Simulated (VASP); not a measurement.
# BRh3 (P1) in VASP: single point with r2SCAN

Aim: the single point of BRh3 with r2SCAN.

All numbers are computed with VASP 6.6.1; they aren't measurements. Logs are shortened: lines on timing, memory, paths and dates and some standing lists are left out, and cuts for length are marked.

**1. The cell of the first run**

The typed cell holds 4 atoms: a = 3.594 Å, b = 3.582 Å, c = 3.611 Å, α = 90.48°, β = 90.09°, γ = 89.85°.

**2. Single point, r2SCAN**

POSCAR reads:

```
BRh3
1.0
    3.5940650000      0.0048100000     -0.0029340000
    0.0048100000      3.5818300000     -0.0150480000
   -0.0029340000     -0.0150480000      3.6107050000
Rh B
3 1
Direct
    0.9690550000      0.4919810000      0.5262690000
    0.5524400000      0.0292590000      0.5227410000
    0.5902800000      0.4629600000      0.0035660000
    0.0507340000      0.9925540000      0.0331440000
```

INCAR.step1 reads:

```
PREC = Accurate ; ENCUT = 550
ISMEAR = -1 ; SIGMA = 0.1
LREAL = F ; LASPH = T
NELM = 120 ; NBANDS = 32
GGA = PE ; ALGO = Normal
EDIFF = 1E-5 ; LWAVE = T
LCHARG = F ; GGA_COMPAT = F
```

INCAR.step2 reads:

```
PREC = Accurate ; ENCUT = 550
EDIFF = 1E-6 ; ISMEAR = -1
SIGMA = 0.1 ; LREAL = F
LASPH = T ; NELM = 120
ALGO = Normal ; ISIF = 2
LWAVE = F ; LCHARG = F
METAGGA = R2SCAN ; LMIXTAU = T
NBANDS = 32 ; ISTART = 1
GGA_COMPAT = F
```

KPOINTS reads:

```
Automatic mesh
0
Gamma
  5 5 5
  0 0.5 0.5
```

Potentials or basis: VASP PAW PBE potentials, release 64 (Rh_pv, B).

Launch:

```
$ cat potpaw_PBE.64/Rh_pv/POTCAR potpaw_PBE.64/B/POTCAR > POTCAR
$ cp INCAR.step1 INCAR
$ mpirun -np 1 vasp_std > vasp.out
$ cp INCAR.step2 INCAR
$ mpirun -np 1 vasp_std > vasp.out
```

OUTCAR:

```text
PREC = Accurate
   ENCUT = 550
   EDIFF = 1E-6
   ISMEAR = -1
   LREAL = F
   LASPH = T
   NELM = 120
   ISIF = 2
   METAGGA = R2SCAN
   ISTART = 1

 ion  position               nearest neighbor table
   1  0.969  0.492  0.526-   3 2.20   2 2.24   3 2.33   2 2.44   4 2.53   4 2.56   4 2.57   4 2.59
                             2 2.67   3 2.82   2 2.85   3 2.93
   2  0.552  0.029  0.523-   1 2.24   3 2.32   1 2.44   3 2.45   4 2.52   4 2.53   4 2.57   4 2.58
                             1 2.67   3 2.68   3 2.75   1 2.85
   3  0.590  0.463  0.004-   1 2.20   2 2.32   1 2.33   4 2.36   2 2.45   4 2.52   4 2.58   2 2.68
                             4 2.71   2 2.75   1 2.82   1 2.93
   4  0.051  0.993  0.033-   3 2.36   2 2.52   3 2.52   2 2.53   1 2.53   1 2.56   1 2.57   2 2.57
                             3 2.58   2 2.58   1 2.59   3 2.71

  LATTYP: Found a triclinic cell.
 ALAT       =     3.5940694162
 B/A-ratio  =     1.4099180975
 C/A-ratio  =     1.7400896597
 COS(alpha) =     0.0000171353
 COS(beta)  =     0.5771642601
 COS(gamma) =     0.7073634358

  Lattice vectors:

 A1 = (   3.5940650000,   0.0048100000,  -0.0029340000)
 A2 = (   3.5892550000,  -3.5770200000,   0.0121140000)
 A3 = (   3.6018090000,   3.6016880000,  -3.6286870000)

Analysis of symmetry for initial positions (statically):
=====================================================================
 Subroutine PRICEL returns:
 Original cell was already a primitive cell.

 Routine SETGRP: Setting up the symmetry group for a
 triclinic supercell.

 Subroutine GETGRP returns: Found  1 space group operations
 (whereof  1 operations were pure point group operations)
 out of a pool of  2 trial point group operations.

The static configuration has the point symmetry C_1 .

Analysis of symmetry for dynamics (positions and initial velocities):
=====================================================================
 Subroutine PRICEL returns:
 Original cell was already a primitive cell.

 Routine SETGRP: Setting up the symmetry group for a
 triclinic supercell.

 Subroutine GETGRP returns: Found  1 space group operations
 (whereof  1 operations were pure point group operations)
 out of a pool of  2 trial point group operations.

The dynamic configuration has the point symmetry C_1 .

 Subroutine INISYM returns: Found  1 space group operations
 (whereof  1 operations are pure point group operations),
 and found     1 'primitive' translations

----------------------------------------------------------------------------------------

                                     Primitive cell

  volume of cell :      46.4809

  direct lattice vectors                    reciprocal lattice vectors
     3.594065000  0.004810000 -0.002934000     0.278237164 -0.000372698  0.000224538
     0.004810000  3.581830000 -0.015048000    -0.000372698  0.279192284  0.001163261
    -0.002934000 -0.015048000  3.610705000     0.000224538  0.001163261  0.276959254

  length of vectors
     3.594069416  3.581864839  3.610737549     0.278237504  0.279194956  0.276961788

  position of ions in fractional coordinates (direct lattice)
     0.969055000  0.491981000  0.526269000
     0.552440000  0.029259000  0.522741000
     0.590280000  0.462960000  0.003566000
     0.050734000  0.992554000  0.033144000

  ion indices of the primitive-cell ions
   primitive index   ion index
                 1           1
                 2           2
                 3           3
                 4           4

----------------------------------------------------------------------------------------

 KPOINTS: Automatic mesh

Automatic generation of k-mesh.
 Grid dimensions read from file:
 generate k-points for:    5    5    5

 Generating k-lattice:

  Cartesian coordinates                     Fractional coordinates (reciprocal lattice)
     0.055647433 -0.000074540  0.000044908     0.200000000 -0.000000000  0.000000000
    -0.000074540  0.055838457  0.000232652     0.000000000  0.200000000 -0.000000000
     0.000044908  0.000232652  0.055391851     0.000000000 -0.000000000  0.200000000

  Length of vectors
     0.055647501  0.055838991  0.055392358

  Shift w.r.t. Gamma in fractional coordinates (k-lattice)
     0.000000000  0.500000000  0.500000000

 Subroutine IBZKPT returns following result:
 ===========================================

 Found     63 irreducible k-points:

 Following reciprocal coordinates:
            Coordinates               Weight
 -0.000000  0.100000  0.100000      2.000000
  0.200000  0.100000  0.100000      2.000000
  0.400000  0.100000  0.100000      2.000000
 -0.400000  0.100000  0.100000      2.000000
 -0.200000  0.100000  0.100000      2.000000
 -0.000000  0.300000  0.100000      2.000000
[... 16 lines left out ...]
  0.400000 -0.100000  0.100000      2.000000
 -0.400000 -0.100000  0.100000      2.000000
 [... further k-points ...]
   k-points           NKPTS =     63   k-points in BZ     NKDIM =     63   number of bands    NBANDS=     32
   number of dos      NEDOS =    301   number of ions     NIONS =      4
   total plane-waves  NPLWV =  21952
   dimension x,y,z NGX =    28 NGY =   28 NGZ =   28
   dimension x,y,z NGXF=    56 NGYF=   56 NGZF=   56
   ions per type =               3   1
   NGX,Y,Z   is equivalent  to a cutoff of  12.95, 13.00, 12.89 a.u.
   NGXF,Y,Z  is equivalent  to a cutoff of  25.90, 25.99, 25.78 a.u.
 SYSTEM =  unknown system
   PREC   = accura    normal or accurate (medium, high low for compatibility)
   ISTART =      1    job   : 0-new  1-cont  2-samecut
   ICHARG =      0    charge: 1-file 2-atom 10-const
   ISPIN  =      1    spin polarized calculation?
   LNONCOLLINEAR =      F non collinear calculations
   LSORBIT =      F    spin-orbit coupling
   LASPH  =      T    aspherical Exc in radial PAW
   ENCUT  =  550.0 eV  40.42 Ry    6.36 a.u.   6.87  6.85  6.90*2*pi/ulx,y,z
   NELM   =    120;   NELMIN=  2; NELMDL=  0     # of ELM steps
   EDIFF  = 0.1E-05   stopping-criterion for ELM
   LREAL  =      F    real-space projection
   EDIFFG = 0.1E-04   stopping-criterion for IOM
   NSW    =      0    number of steps for IOM
   IBRION =     -1    ionic relax: 0-MD 1-quasi-New 2-CG
   NFREE  =      0    steps in history (QN), initial steepest desc. (CG)
   ISIF   =      2    stress and relaxation
   ISYM   =      2    0-nonsym 1-usesym 2-fastsym
   POTIM  = 0.5000    time-step for ionic-motion
   TEBEG  =    0.0;   TEEND  =   0.0 temperature during run
   PSTRESS=    0.0 pullay stress
   NELECT =      48.0000    total number of electrons
   NUPDOWN=      -1.0000    fix difference up-down
   EMIN   =  10.00;   EMAX   =-10.00  energy-range for DOS
   EFERMI =   0.00;   METHOD = LEGACY
   ISMEAR =    -1;   SIGMA  =   0.10  broadening in eV -4-tet -1-fermi 0-gaus
   EFERMI_NEDOS =   21; number of points for ismear=-14 and -15
   IALGO  =     38    algorithm
   IMIX   =      4    mixing-type and parameters
     AMIX     =   0.40;   BMIX     =  1.00
     AMIX_MAG =   1.60;   BMIX_MAG =  1.00
  volume/ion in A,a.u.               =      11.62        78.42
  Fermi-wavevector in a.u.,A,eV,Ry     =   1.654743  3.127010 37.255115  2.738174
  Thomas-Fermi vector in A             =   2.742958
   LORBIT       =      0    0 simple, 1 ext, 2 COOP (PROOUT), +10 PAW based schemes
   METAGGA = R2SCAN    functional components
   LHFCALC =     F    Hartree Fock is set to
   AEXX    =    0.0000 exact exchange contribution
   IVDW    =     0    specifies the selected vdW correction
   LEPSILON=     F    determine dielectric tensor
   LRPA    =     F    only Hartree local field effects (RPA)
 non-spin polarized calculation
  energy-cutoff  :      550.00
  volume of cell :       46.48
 maximum number of plane-waves:      1375
   NGX = 13   NGY = 13   NGZ = 13

 number of electron      48.0000003 magnetization

 Free energy of the ion-electron system (eV)
  ---------------------------------------------------
  ext. energy  EPLUGINS =         0.00000000
  ---------------------------------------------------
  free energy    TOTEN  =       -75.61752793 eV

  energy without entropy =      -75.49867701  energy(sigma->0) =      -75.55810247

 E-fermi :  12.1874     XC(G=0): -15.0821

 val. band max:       12.1814637702   @ k =  -0.4000   0.1000   0.3000
 cond. band min:      12.1884027595   @ k =   0.2000   0.1000   0.5000
 fundamental gap:      0.0069389893
 Fermi energy:        12.1874267642

 k-point     1 :      -0.0000    0.1000    0.1000
  band No.  band energies     occupation
      1     -37.3982      2.00000
      2     -37.0500      2.00000
      3     -36.8105      2.00000
      4     -36.2771      2.00000
      5     -36.1856      2.00000
      6     -36.0435      2.00000
[... 24 lines left out ...]
     31      21.9009      0.00000
     32      22.9766      0.00000

 k-point     2 :       0.2000    0.1000    0.1000
  band No.  band energies     occupation
      1     -37.3909      2.00000
      2     -37.0019      2.00000
      3     -36.7839      2.00000
      4     -36.3209      2.00000
      5     -36.1935      2.00000
      6     -36.0580      2.00000
[... 24 lines left out ...]
     31      22.1941      0.00000
     32      22.5345      0.00000

 k-point     3 :       0.4000    0.1000    0.1000
  band No.  band energies     occupation
      1     -37.3629      2.00000
      2     -36.9738      2.00000
      3     -36.7014      2.00000
      4     -36.3587      2.00000
      5     -36.2096      2.00000
      6     -36.0910      2.00000
[... 24 lines left out ...]
     31      21.6018      0.00000
     32      23.0055      0.00000

 k-point     4 :      -0.4000    0.1000    0.1000
  band No.  band energies     occupation
      1     -37.3541      2.00000
      2     -37.0065      2.00000
      3     -36.6859      2.00000
      4     -36.3129      2.00000
      5     -36.2146      2.00000
      6     -36.1084      2.00000
[... 24 lines left out ...]
     31      21.4629      0.00000
     32      22.9269      0.00000

 k-point     5 :      -0.2000    0.1000    0.1000
  band No.  band energies     occupation
      1     -37.3769      2.00000
      2     -37.0537      2.00000
      3     -36.7551      2.00000
      4     -36.2648      2.00000
      5     -36.2034      2.00000
      6     -36.0393      2.00000
[... 584 lines left out ...]
     31      21.9490      0.00000
     32      22.9423      0.00000

 k-point    22 :       0.2000   -0.1000    0.1000
  band No.  band energies     occupation
      1     -37.4121      2.00000
      2     -37.0194      2.00000
      3     -36.7513      2.00000
      4     -36.2573      2.00000
      5     -36.2058      2.00000
      6     -36.0549      2.00000
[... 24 lines left out ...]
     31      22.0263      0.00000
     32      22.2980      0.00000

 k-point    23 :       0.4000   -0.1000    0.1000
  band No.  band energies     occupation
      1     -37.3809      2.00000
      2     -36.9788      2.00000
      3     -36.6869      2.00000
      4     -36.2893      2.00000
      5     -36.2404      2.00000
      6     -36.1169      2.00000
[... 24 lines left out ...]
     31      21.5326      0.00000
     32      22.8628      0.00000

 k-point    24 :      -0.4000   -0.1000    0.1000
  band No.  band energies     occupation
      1     -37.3588      2.00000
      2     -36.9669      2.00000
      3     -36.7382      2.00000
      4     -36.3172      2.00000
      5     -36.2366      2.00000
      6     -36.0802      2.00000
[... 24 lines left out ...]
     31      21.6325      0.00000
     32      23.0249      0.00000

 [... further k-points ...]

------------------------ aborting loop because EDIFF is reached ----------------------------------------

  FORCE on cell =-STRESS in cart. coord.  units (eV):
  Direction    XX          YY          ZZ          XY          YZ          ZX
  --------------------------------------------------------------------------------------
  -------------------------------------------------------------------------------------
  Total       10.3759552     12.0109412     17.5171862      3.6330223      1.2810752     -2.2321405
  in kB      357.6551114    414.0124376    603.8105437    125.2288546     44.1581598    -76.9410070
  external PRESSURE =     458.4926976 kB  Pullay stress =       0.0000000 kB

 VOLUME and BASIS-vectors are now :
 -----------------------------------------------------------------------------
  energy-cutoff  :      550.00
  volume of cell :       46.48
      direct lattice vectors                 reciprocal lattice vectors
     3.594065000  0.004810000 -0.002934000     0.278237164 -0.000372698  0.000224538
     0.004810000  3.581830000 -0.015048000    -0.000372698  0.279192284  0.001163261
    -0.002934000 -0.015048000  3.610705000     0.000224538  0.001163261  0.276959254

 POSITION                                       TOTAL-FORCE (eV/Angst)
 -----------------------------------------------------------------------------------
      3.48367      1.75893      1.88996        10.566827      3.222770     -2.091592
      1.98411      0.09959      1.88540        -5.159935     -5.604552     -1.480187
      2.12372      1.66103      0.00418        -5.568997      2.546669      3.315404
      0.18702      3.55490      0.10459         0.162105     -0.164887      0.256375
 -----------------------------------------------------------------------------------
    total drift:                               -0.000330      0.000375     -0.000463

  FREE ENERGIE OF THE ION-ELECTRON SYSTEM (eV)
  ---------------------------------------------------
  free  energy   TOTEN  =       -75.6175279286 eV

  energy  without entropy=      -75.4986770081  energy(sigma->0) =      -75.55810247
```

Run time: 3.7 min. Hardware: 1 thread of Intel Xeon 8481C, shared host; peak memory 0.22 GiB.

Results:

```
Free energy            : -75.6175 eV
Pressure               : 45.8 GPa
Largest force          : 11.244 eV/Å
Band gap on the k mesh : zero (bands 24 and 25 overlap by 0.91 eV)
```

Forces in eV/Å, atoms in the order of the input:
```
Rh  10.567  3.223 -2.092
Rh  -5.160 -5.605 -1.480
Rh  -5.569  2.547  3.315
B    0.162 -0.165  0.256
```

Stress tensor (GPa, compression positive):
```
35.77 12.52 -7.69
12.52 41.40  4.42
-7.69  4.42 60.38
```

Caveat: the stress differs along the axes, from 36 to 60 GPa; the PAW data sets were made with another functional, which shifts forces and pressure a little.
